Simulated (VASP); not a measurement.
# W (R-3m) in VASP: further runs

W is run at these levels: LDA; tasks: single point.

All numbers are computed with VASP 6.6.1; they aren't measurements. Logs are shortened: lines on timing, memory, paths and dates and some standing lists are left out, and cuts for length are marked.

## Step 1: The cell of the first run

The structure is trigonal, space group R-3m (No. 166). The conventional cell has a = 4.472 Å, b = 4.472 Å, c = 2.834 Å, α = 90.00°, β = 90.00°, γ = 120.00°. W (site symmetry -3m) has 14 W at 2.75 to 3.20 Å within 3.6 Å.

## Step 2: Single point, LDA

Contents of INCAR:

```
PREC = Accurate
ENCUT = 520
EDIFF = 1E-6
ISMEAR = 0
SIGMA = 0.15
LREAL = False
LASPH = True
NELM = 60
ALGO = Fast
ISIF = 2
LWAVE = False
LCHARG = False
GGA = CA
NBANDS = 13
```

Contents of KPOINTS:

```
regular mesh
0
Gamma
  20 20 20
```

Contents of POSCAR:

```
W
1.0
   -1.5629033748      1.5994395929      1.5994395929
    1.5994395929     -1.5629033748      1.5994395929
    1.5994395929      1.5994395929     -1.5629033748
W
1
Direct
    0.0000000000      0.0000000000      0.0000000000
```

Potentials or basis: VASP PAW LDA potentials, release 64 (W_sv).

Launch:

```console
$ cat potpaw_LDA.64/W_sv/POTCAR > POTCAR
$ mpirun -np 1 vasp_std > vasp.out
```

OUTCAR:

```text
PREC = Accurate
   ENCUT = 520
   EDIFF = 1E-6
   ISMEAR = 0
   LREAL = False
   LASPH = True
   NELM = 60
   ISIF = 2
   GGA = CA

 ion  position               nearest neighbor table
   1  0.000  0.000  0.000-

  LATTYP: Found a trigonal (rhomboedric) cell.
 ALAT       =     2.7493782900
 COS(alpha) =    -0.3229667826

  Lattice vectors:

 A1 = (  -1.5629033748,   1.5994395929,   1.5994395929)
 A2 = (   1.5994395929,  -1.5629033748,   1.5994395929)
 A3 = (   1.5994395929,   1.5994395929,  -1.5629033748)

Analysis of symmetry for initial positions (statically):
=====================================================================
 Subroutine PRICEL returns:
 Original cell was already a primitive cell.

 Routine SETGRP: Setting up the symmetry group for a
 trigonal (rhombohedral) supercell.

 Subroutine GETGRP returns: Found 12 space group operations
 (whereof 12 operations were pure point group operations)
 out of a pool of 12 trial point group operations.

The static configuration has the point symmetry D_3d.

Analysis of symmetry for dynamics (positions and initial velocities):
=====================================================================
 Subroutine PRICEL returns:
 Original cell was already a primitive cell.

 Routine SETGRP: Setting up the symmetry group for a
 trigonal (rhombohedral) supercell.

 Subroutine GETGRP returns: Found 12 space group operations
 (whereof 12 operations were pure point group operations)
 out of a pool of 12 trial point group operations.

The dynamic configuration has the point symmetry D_3d.

 Subroutine INISYM returns: Found 12 space group operations
 (whereof 12 operations are pure point group operations),
 and found     1 'primitive' translations

----------------------------------------------------------------------------------------

                                     Primitive cell

  volume of cell :      16.3604

  direct lattice vectors                    reciprocal lattice vectors
    -1.562903375  1.599439593  1.599439593    -0.007062163  0.309159072  0.309159072
     1.599439593 -1.562903375  1.599439593     0.309159072 -0.007062163  0.309159072
     1.599439593  1.599439593 -1.562903375     0.309159072  0.309159072 -0.007062163

  length of vectors
     2.749378290  2.749378290  2.749378290     0.437273985  0.437273985  0.437273985

  position of ions in fractional coordinates (direct lattice)
     0.000000000  0.000000000  0.000000000

  ion indices of the primitive-cell ions
   primitive index   ion index
                 1           1

----------------------------------------------------------------------------------------

 KPOINTS: regular mesh

Automatic generation of k-mesh.
 Grid dimensions read from file:
 generate k-points for:   20   20   20

 Generating k-lattice:

  Cartesian coordinates                     Fractional coordinates (reciprocal lattice)
    -0.000353108  0.015457954  0.015457954     0.050000000  0.000000000  0.000000000
     0.015457954 -0.000353108  0.015457954     0.000000000  0.050000000  0.000000000
     0.015457954  0.015457954 -0.000353108    -0.000000000 -0.000000000  0.050000000

  Length of vectors
     0.021863699  0.021863699  0.021863699

  Shift w.r.t. Gamma in fractional coordinates (k-lattice)
     0.000000000  0.000000000  0.000000000

 Subroutine IBZKPT returns following result:
 ===========================================

 Found    781 irreducible k-points:

 Following reciprocal coordinates:
            Coordinates               Weight
  0.000000  0.000000  0.000000      1.000000
  0.050000  0.000000  0.000000      6.000000
  0.100000  0.000000  0.000000      6.000000
  0.150000  0.000000  0.000000      6.000000
  0.200000  0.000000  0.000000      6.000000
  0.250000  0.000000  0.000000      6.000000
[... 16 lines left out ...]
 -0.400000  0.050000  0.000000     12.000000
 -0.350000  0.050000  0.000000     12.000000
 [... further k-points ...]
   k-points           NKPTS =    781   k-points in BZ     NKDIM =    781   number of bands    NBANDS=     13
   number of dos      NEDOS =    301   number of ions     NIONS =      1
   total plane-waves  NPLWV =   8000
   dimension x,y,z NGX =    20 NGY =   20 NGZ =   20
   dimension x,y,z NGXF=    40 NGYF=   40 NGZF=   40
   ions per type =               1
   NGX,Y,Z   is equivalent  to a cutoff of  12.09, 12.09, 12.09 a.u.
   NGXF,Y,Z  is equivalent  to a cutoff of  24.19, 24.19, 24.19 a.u.
 SYSTEM =  unknown system
   PREC   = accura    normal or accurate (medium, high low for compatibility)
   ISTART =      0    job   : 0-new  1-cont  2-samecut
   ICHARG =      2    charge: 1-file 2-atom 10-const
   ISPIN  =      1    spin polarized calculation?
   LNONCOLLINEAR =      F non collinear calculations
   LSORBIT =      F    spin-orbit coupling
   LASPH  =      T    aspherical Exc in radial PAW
   ENCUT  =  520.0 eV  38.22 Ry    6.18 a.u.   5.11  5.11  5.11*2*pi/ulx,y,z
   NELM   =     60;   NELMIN=  2; NELMDL= -5     # of ELM steps
   EDIFF  = 0.1E-05   stopping-criterion for ELM
   LREAL  =      F    real-space projection
   EDIFFG = 0.1E-04   stopping-criterion for IOM
   NSW    =      0    number of steps for IOM
   IBRION =     -1    ionic relax: 0-MD 1-quasi-New 2-CG
   NFREE  =      0    steps in history (QN), initial steepest desc. (CG)
   ISIF   =      2    stress and relaxation
   ISYM   =      2    0-nonsym 1-usesym 2-fastsym
   POTIM  = 0.5000    time-step for ionic-motion
   TEBEG  =    0.0;   TEEND  =   0.0 temperature during run
   PSTRESS=    0.0 pullay stress
   NELECT =      14.0000    total number of electrons
   NUPDOWN=      -1.0000    fix difference up-down
   EMIN   =  10.00;   EMAX   =-10.00  energy-range for DOS
   EFERMI =   0.00;   METHOD = LEGACY
   ISMEAR =     0;   SIGMA  =   0.15  broadening in eV -4-tet -1-fermi 0-gaus
   EFERMI_NEDOS =   21; number of points for ismear=-14 and -15
   IALGO  =     68    algorithm
   IMIX   =      4    mixing-type and parameters
     AMIX     =   0.40;   BMIX     =  1.00
     AMIX_MAG =   1.60;   BMIX_MAG =  1.00
  volume/ion in A,a.u.               =      16.36       110.41
  Fermi-wavevector in a.u.,A,eV,Ry     =   1.554244  2.937096 32.867251  2.415675
  Thomas-Fermi vector in A             =   2.658358
   LORBIT       =      0    0 simple, 1 ext, 2 COOP (PROOUT), +10 PAW based schemes
   GGA     = CA    functional components
   LHFCALC =     F    Hartree Fock is set to
   AEXX    =    0.0000 exact exchange contribution
   IVDW    =     0    specifies the selected vdW correction
   LEPSILON=     F    determine dielectric tensor
   LRPA    =     F    only Hartree local field effects (RPA)
 non-spin polarized calculation
 RMM-DIIS sequential band-by-band and
 Gauss-broadening in eV      SIGMA  =   0.15
  energy-cutoff  :      520.00
  volume of cell :       16.36
 maximum number of plane-waves:       457
   NGX = 11   NGY = 11   NGZ = 11

 number of electron      14.0000000 magnetization

 Free energy of the ion-electron system (eV)
  ---------------------------------------------------
  ext. energy  EPLUGINS =         0.00000000
  ---------------------------------------------------
  free energy    TOTEN  =       -14.05537582 eV

  energy without entropy =      -14.05053698  energy(sigma->0) =      -14.05295640

 E-fermi :  10.8992     XC(G=0): -13.6524

 val. band max:       10.8965391455   @ k =   0.4500   0.4500   0.1000
 cond. band min:      10.9021750465   @ k =   0.5000   0.5000   0.2000
 fundamental gap:      0.0056359009
 Fermi energy:        10.8991662143

 k-point     1 :       0.0000    0.0000    0.0000
  band No.  band energies     occupation
      1     -62.9319      2.00000
      2     -26.8449      2.00000
      3     -26.7511      2.00000
      4     -26.7511      2.00000
      5       1.4892      2.00000
      6       9.4353      2.00000
      7       9.4353      2.00000
      8      10.0324      2.00000
      9      13.0008      0.00000
     10      13.0008      0.00000
     11      25.1709      0.00000
     12      25.1709      0.00000
     13      25.7803      0.00000

 k-point     2 :       0.0500    0.0000    0.0000
  band No.  band energies     occupation
      1     -62.9291      2.00000
      2     -26.8664      2.00000
      3     -26.7684      2.00000
      4     -26.7514      2.00000
      5       1.6039      2.00000
      6       9.3720      2.00000
      7       9.4528      2.00000
      8      10.0971      2.00000
      9      12.9093      0.00000
     10      13.0047      0.00000
     11      25.3155      0.00000
     12      25.4387      0.00000
     13      25.9151      0.00000

 k-point     3 :       0.1000    0.0000    0.0000
  band No.  band energies     occupation
      1     -62.9212      2.00000
      2     -26.9389      2.00000
      3     -26.8078      2.00000
      4     -26.7522      2.00000
      5       1.9379      2.00000
      6       9.1930      2.00000
      7       9.4372      2.00000
      8      10.3437      2.00000
      9      12.7027      0.00000
     10      13.0209      0.00000
     11      25.6674      0.00000
     12      26.1458      0.00000
     13      26.3496      0.00000

 k-point     4 :       0.1500    0.0000    0.0000
  band No.  band energies     occupation
      1     -62.9089      2.00000
      2     -27.0639      2.00000
      3     -26.8548      2.00000
      4     -26.7535      2.00000
      5       2.4598      2.00000
      6       8.9277      2.00000
      7       9.3106      2.00000
      8      10.8241      1.52100
      9      12.5247      0.00000
     10      13.0603      0.00000
     11      25.9937      0.00000
     12      26.9931      0.00000
     13      27.1445      0.00000

 k-point     5 :       0.2000    0.0000    0.0000
  band No.  band energies     occupation
      1     -62.8933      2.00000
      2     -27.2250      2.00000
      3     -26.9069      2.00000
      4     -26.7551      2.00000
      5       3.1096      2.00000
      6       8.6138      2.00000
      7       9.1113      2.00000
      8      11.5182      0.00000
      9      12.4783      0.00000
     10      13.1344      0.00000
     11      26.0184      0.00000
     12      27.3850      0.00000
     13      28.2694      0.00000

 k-point     6 :       0.2500    0.0000    0.0000
  band No.  band energies     occupation
      1     -62.8760      2.00000
      2     -27.4020      2.00000
      3     -26.9616      2.00000
      4     -26.7569      2.00000
      5       3.7864      2.00000
      6       8.2889      2.00000
      7       8.9753      2.00000
      8      12.3872      0.00000
      9      12.5720      0.00000
     10      13.2498      0.00000
     11      25.5609      0.00000
     12      26.7367      0.00000
     13      29.6478      0.00000

 k-point     7 :       0.3000    0.0000    0.0000
  band No.  band energies     occupation
      1     -62.8586      2.00000
      2     -27.5759      2.00000
      3     -27.0150      2.00000
      4     -26.7588      2.00000
      5       4.3456      2.00000
      6       7.9846      2.00000
      7       9.0840      2.00000
      8      12.7482      0.00000
      9      13.3890      0.00000
     10      13.4041      0.00000
     11      24.7648      0.00000
     12      25.3806      0.00000
     13      31.2199      0.00000
[... 193 lines left out ...]
 k-point    20 :       0.4500    0.0500    0.0000
  band No.  band energies     occupation
      1     -62.8197      2.00000
      2     -27.9343      2.00000
      3     -27.1391      2.00000
      4     -26.7762      2.00000
      5       4.8739      2.00000
      6       7.4021      2.00000
      7      11.1090      0.04794
      8      12.9702      0.00000
      9      14.0420      0.00000
     10      16.5524      0.00000
     11      21.1429      0.00000
     12      22.7349      0.00000
     13      27.3858      0.00000

 k-point    21 :       0.5000    0.0500    0.0000
  band No.  band energies     occupation
      1     -62.8192      2.00000
      2     -27.9400      2.00000
      3     -27.1373      2.00000
      4     -26.7755      2.00000
      5       4.8763      2.00000
      6       7.4016      2.00000
      7      11.0838      0.08180
      8      12.9770      0.00000
      9      14.0313      0.00000
     10      16.5972      0.00000
     11      21.1819      0.00000
     12      22.7295      0.00000
     13      27.3515      0.00000

 k-point    22 :      -0.4500    0.0500    0.0000
  band No.  band energies     occupation
      1     -62.8242      2.00000
      2     -27.8949      2.00000
      3     -27.1191      2.00000
      4     -26.7743      2.00000
      5       4.8851      2.00000
      6       7.4820      2.00000
      7      10.4945      1.99986
      8      13.0255      0.00000
      9      13.8924      0.00000
     10      16.0755      0.00000
     11      21.8959      0.00000
     12      23.0677      0.00000
     13      28.1345      0.00000

 k-point    23 :      -0.4000    0.0500    0.0000
  band No.  band energies     occupation
      1     -62.8341      2.00000
      2     -27.8025      2.00000
      3     -27.0862      2.00000
      4     -26.7726      2.00000
      5       4.8430      2.00000
      6       7.6403      2.00000
      7       9.7361      2.00000
      8      12.9460      0.00000
      9      13.7130      0.00000
     10      15.1649      0.00000
     11      23.0469      0.00000
     12      23.7492      0.00000
     13      29.5219      0.00000

 k-point    24 :      -0.3500    0.0500    0.0000
  band No.  band energies     occupation
      1     -62.8479      2.00000
      2     -27.6701      2.00000
      3     -27.0422      2.00000
      4     -26.7706      2.00000
      5       4.6384      2.00000
      6       7.8687      2.00000
      7       9.1405      2.00000
      8      12.7493      0.00000
      9      13.5401      0.00000
     10      14.0926      0.00000
     11      24.2254      0.00000
     12      24.8511      0.00000
     13      31.1591      0.00000

 [... further k-points ...]
[... 5 lines left out ...]
  --------------------------------------------------------------------------------------
  -------------------------------------------------------------------------------------
  Total       -1.6341153     -1.6341153     -1.6341153     -0.2845052     -0.2845052     -0.2845052
  in kB     -160.0289184   -160.0289184   -160.0289184    -27.8615958    -27.8615958    -27.8615958
  external PRESSURE =    -160.0289184 kB  Pullay stress =       0.0000000 kB

 VOLUME and BASIS-vectors are now :
 -----------------------------------------------------------------------------
  energy-cutoff  :      520.00
  volume of cell :       16.36
      direct lattice vectors                 reciprocal lattice vectors
    -1.562903375  1.599439593  1.599439593    -0.007062163  0.309159072  0.309159072
     1.599439593 -1.562903375  1.599439593     0.309159072 -0.007062163  0.309159072
     1.599439593  1.599439593 -1.562903375     0.309159072  0.309159072 -0.007062163

 POSITION                                       TOTAL-FORCE (eV/Angst)
 -----------------------------------------------------------------------------------
      0.00000      0.00000      0.00000         0.000000     -0.000000      0.000000
 -----------------------------------------------------------------------------------
    total drift:                               -0.000000     -0.000000      0.000000

  FREE ENERGIE OF THE ION-ELECTRON SYSTEM (eV)
  ---------------------------------------------------
  free  energy   TOTEN  =       -14.0553758155 eV

  energy  without entropy=      -14.0505369783  energy(sigma->0) =      -14.05295640
```

It took 66 s on 1 thread of AMD EPYC 9R45 (Zen 5), shared host; peak memory 0.22 GiB.

Results:

| Quantity | Value |
| --- | --- |
| Free energy | -14.0554 eV |
| Pressure | -16.0 GPa |
| Band gap on the k mesh | zero (bands 7 and 8 overlap by 5.36 eV) |

Levels at points of the mesh, in eV from the Fermi level:
| k point | band 3 | band 4 | band 5 | band 6 | band 7 | band 8 | band 9 | band 10 | band 11 | band 12 |
| --- | --- | --- | --- | --- | --- | --- | --- | --- | --- | --- |
| (0.00, 0.00, 0.00) | -37.65 | -37.65 | -9.41 | -1.46 | -1.46 | -0.87 | 2.10 | 2.10 | 14.27 | 14.27 |
| (0.50, 0.00, 0.00) | -38.03 | -37.66 | -6.11 | -3.53 | 0.51 | 2.10 | 3.04 | 5.61 | 10.29 | 11.62 |
| (0.50, 0.50, 0.00) | -38.11 | -37.70 | -6.07 | -3.43 | 0.88 | 1.83 | 2.70 | 5.97 | 10.83 | 11.25 |
| (0.50, 0.50, 0.50) | -38.55 | -38.44 | -5.64 | -5.64 | 4.36 | 5.13 | 5.13 | 7.83 | 8.20 | 8.20 |

Caveat: the cell stands under tension; spin-orbit coupling is left out, which moves the levels of the heavy elements.

(Part 1 of 2 ends here.)

The gap in the log of VASP goes by the Fermi energy; the results here count the filled bands.